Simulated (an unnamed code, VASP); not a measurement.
## BaTiO3: VASP beside the unnamed code

```
Ba Ti O
1.0
    -2.82767   -1.63255   -2.31773
     2.82767   -4.89766    0.00000
    -2.82767   -1.63255    4.63546
Ba Ti O
2 2 6
Direct
  0.01575 0.99511 0.97326
  0.98425 0.50489 0.52674
  0.50386 0.98954 0.50362
  0.46814 0.51046 0.02438
  0.53055 0.23162 0.73316
  0.48625 0.75828 0.23994
  0.47922 0.75734 0.73348
  0.53758 0.25276 0.23962
  0.99089 0.02893 0.47950
  0.04611 0.47107 0.00370
```

Alike in both runs: functional r2SCAN; k mesh 7 × 5 × 5; occupations fermi-dirac, width 0.05 eV; no spin polarisation; Hubbard terms Ti d U = 1.0 eV.

|  | VASP | unnamed code |
| --- | --- | --- |
| version | VASP 6.6.1 | unnamed code |
| potentials or method | VASP PAW PBE potentials, release 64 (Ba_sv, Ti_sv, O) | unnamed-code PAW |
| plane-wave cutoff (eV) | 660 | 500 |
| valence electrons in the cell | 80 | 80 |
| task | single point | band structure |

VASP gave:

| Quantity | Value |
| --- | --- |
| gap on the k mesh at the Fermi level (eV) | 2.73 |
| least direct gap on the mesh (eV) | 2.80 |
| pressure (GPa) | 8.3 |
| traceless stress, the component that is largest in VASP (GPa) | 2.22 |
| rms of the force components (eV/Å) | 1.264 |

What did the unnamed code give for the same quantities?

gap on the k mesh at the Fermi level (eV): 2.73; least direct gap on the mesh (eV): 2.78; pressure (GPa): 5.8; traceless stress, the component that is largest in VASP (GPa): 2.07; rms of the force components (eV/Å): 1.168.

VASP's potentials were made for PBE, not for r2SCAN. The programs project onto different local orbitals, so the same U acts differently, and such runs can settle in different states. Atom by atom the forces differ by 0.156 eV/Å (rms over components).

Neither program's run includes spin-orbit coupling.

Time and hardware:

- unnamed code: 30 s of wall time on 4 threads of an AMD EPYC 9R45 (Zen 5), started by `dft run input.yaml --threads 4 --pin off --max-ram 11264MiB --backend cpu --events-out ev --progress --plain --runs-dir out`.

Each run was timed once on a host shared with other jobs, which can slow it. A time includes anything else that the run computed. The unnamed code was a development build. These times show the scale of the cost.
